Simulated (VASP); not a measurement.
Here is a VASP 6.6.1 calculation.

File POSCAR:

```
Ti5Si3
1.0
    7.4650001562      0.0000000000      0.0000000000
   -3.7325000781      6.4648797745      0.0000000000
    0.0000000000      0.0000000000      5.1620000000
Ti Si
10 6
Direct
    0.3333333333      0.6666666667      0.0000000000
    0.6666666667      0.3333333333      0.5000000000
    0.6666666667      0.3333333333      0.0000000000
    0.3333333333      0.6666666667      0.5000000000
    0.2506794092      0.0000000000      0.2500000000
    0.2506794092      0.2506794092      0.7500000000
    0.0000000000      0.2506794092      0.2500000000
    0.7493205908      0.0000000000      0.7500000000
    0.7493205908      0.7493205908      0.2500000000
    0.0000000000      0.7493205908      0.7500000000
    0.6082690850      0.0000000000      0.2500000000
    0.6082690850      0.6082690850      0.7500000000
    0.0000000000      0.6082690850      0.2500000000
    0.3917309150      0.0000000000      0.7500000000
    0.3917309150      0.3917309150      0.2500000000
    0.0000000000      0.3917309150      0.7500000000
```

INCAR.step1

```
ALGO = Normal ; EDIFF = 1E-4
ENCUT = 520 ; GGA = PE
ISMEAR = -1 ; LASPH = True
LCHARG = False ; LREAL = Auto
LWAVE = True ; NBANDS = 86
NELM = 80 ; PREC = Accurate
SIGMA = 0.05
```

The input INCAR.step2:

```
ALGO = Normal ; EDIFF = 1E-8
ENCUT = 520 ; ISIF = 2
ISMEAR = -1 ; ISTART = 1
LASPH = True ; LCHARG = False
LEFG = True ; LMIXTAU = True
LREAL = Auto ; LWAVE = False
METAGGA = R2SCAN ; NBANDS = 86
NELM = 80 ; PREC = Accurate
SIGMA = 0.05
```

KPOINTS

```
k-points
0
Gamma
  5 5 7
```

Potentials or basis: VASP PAW PBE potentials, release 64 (Ti_sv, Si).

Run with:

```sh
$ cat potpaw_PBE.64/Ti_sv/POTCAR potpaw_PBE.64/Si/POTCAR > POTCAR
$ cp INCAR.step1 INCAR
$ mpirun -np 1 vasp_std > vasp.out
$ cp INCAR.step2 INCAR
$ mpirun -np 1 vasp_std > vasp.out
```

Question: Predict the band gap on the k mesh.

Answer: Zero (bands 72 and 73 overlap by 0.49 eV).

Question: What does it give for the pressure?

Answer: -1.7 GPa.

Electric field gradients, principal values (V/Å²):
```csv
atom,least,middle,greatest (by size)
1 Ti,4.709,4.709,-9.417
2 Ti,4.709,4.709,-9.417
3 Ti,4.709,4.709,-9.417
4 Ti,4.709,4.709,-9.417
5 Ti,14.299,20.289,-34.588
6 Ti,14.299,20.294,-34.593
7 Ti,14.299,20.289,-34.588
8 Ti,14.299,20.289,-34.588
9 Ti,14.299,20.294,-34.593
10 Ti,14.299,20.289,-34.588
11 Si,-6.242,-27.042,33.284
12 Si,-6.241,-27.042,33.284
13 Si,-6.242,-27.042,33.284
14 Si,-6.242,-27.042,33.284
15 Si,-6.241,-27.042,33.284
16 Si,-6.242,-27.042,33.284
```

Caveat: without QUAD_EFG the Cq values of the log hold for a quadrupole moment of 1 mb, not for the nuclei; the PAW data sets were made with another functional, which shifts forces and pressure a little.

Cost: the VASP run behind this (16 atoms in its input) took 29 min of wall time on one MPI rank of Intel Xeon 6975P-C (Granite Rapids). The host was shared with other jobs, which can slow a run.
